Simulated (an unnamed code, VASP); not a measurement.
Two plane-wave programs on Si

INCAR

```
PREC     = Accurate       # precision mode
ENCUT    = 520            # plane-wave cutoff, eV
EDIFF    = 1E-6           # SCF threshold, eV
ISMEAR   = 0              # smearing method
SIGMA    = 0.05           # smearing width, eV
LREAL    = False          # projectors in reciprocal space
LASPH    = True           # aspherical terms in the spheres
NELM     = 150            # most SCF steps
ALGO     = Normal         # electronic algorithm
ISIF     = 2              # what is computed and relaxed
LWAVE    = False          # write WAVECAR
LCHARG   = False          # write CHGCAR
ISPIN    = 2              # spin polarisation
MAGMOM   = 0 0 0 0 2      # initial moments
LORBIT   = 11             # projections on sites
LDIPOL   = True         
IDIPOL   = 3            
DIPOL    = 0.5 0.5 0.337
GGA      = CA             # functional
NBANDS   = 22             # bands
```

Contents of KPOINTS:

```
regular mesh
0
Gamma
  7 7 1
```

The input POSCAR:

```
Si
1.0
    3.8195065206      0.0000000000      0.0000000000
    0.0000000000      3.8195065206      0.0000000000
    0.0000000000      0.0000000000     21.0645252450
Si
5
Direct
    0.0000000000      0.5000000000      0.1898927203
    0.0000000000      0.0000000000      0.2540004780
    0.5000000000      0.0000000000      0.3202822601
    0.5000000000      0.5000000000      0.3828486591
    0.6250000000      0.6250000000      0.5380859579
```

Input for the unnamed code:

```yaml
crystal:
  lattice:
    - [3.8195065206, 0.0, 0.0]
    - [0.0, 3.8195065206, 0.0]
    - [0.0, 0.0, 21.064525245]
  atoms:
    - { symbol: Si, position: [0.0, 0.5, 0.1898927203] }
    - { symbol: Si, position: [0.0, 0.0, 0.254000478] }
    - { symbol: Si, position: [0.5, 0.0, 0.3202822601] }
    - { symbol: Si, position: [0.5, 0.5, 0.3828486591] }
    - { symbol: Si, position: [0.625, 0.625, 0.5380859579], spin: 2.0 }
basis:
  ecutwfc: 420
kpoints:
  mp_grid: { grid: [7, 7, 1] }
hamiltonian:
  xc: lda
  pseudopotentials: { kind: paw, paw: { folder: soft_1 } }
scf:
  occupations: { method: gaussian, width: 0.05 }
output:
  forces: true
  eigenvalues: true
  populations: true
magnetization:
  spin_polarized: true
efield:
  axis: 3
  dipole_correction: true
  ramp_width: 0.04
```

Alike in both runs: task single point; functional LDA; k mesh 7 × 7 × 1; occupations gaussian, width 0.05 eV; collinear spin.

```csv
,VASP,unnamed code
version,VASP 6.6.1,unnamed code
potentials or method,"VASP PAW LDA potentials, release 64 (Si), cutoff 520 eV","scalar-relativistic, plane waves, PAW"
valence electrons in the cell,20,20
```

The unnamed code gave:

| Property | Result |
| --- | --- |
| gap on the k mesh at the Fermi level (eV) | none |
| rms of the force components (eV/Å) | 0.451 |
| net moment per atom (μB) | 0.06 |
| size of the moment on the site where the two differ most (μB) | 0.16 |

Q: Estimate VASP's values.

A: gap on the k mesh at the Fermi level (eV): none; rms of the force components (eV/Å): 0.453; net moment per atom (μB): 0.05; size of the moment on the site where the two differ most (μB): 0.07.

LDA's correlation is that of Perdew and Zunger in VASP and of Perdew and Wang (1992) in the unnamed code. Site moments also hang on the region over which each program counts them. Atom by atom the forces differ by 0.002 eV/Å (rms over components). A gap of «none» marks a metal or a gap that the smearing closes.

Time and hardware:

|  | unnamed code | VASP |
| --- | --- | --- |
| wall time | 47 s | not given |
| run on | 1 thread | 1 core |
| processor | Arm Neoverse V1 | Intel Xeon Platinum 8259CL (Skylake/Cascade Lake) |
| launch command | `dft run input.yaml --threads 1 --pin off --max-ram 3072MiB --backend cpu --events-out ev --progress --plain --runs-dir out` | `mpirun -np 1 vasp_std > vasp.out` |

Each run was timed once on a host shared with other jobs, which can slow it. A time includes anything else that the run computed. The unnamed code was a development build. These times show the scale of the cost.
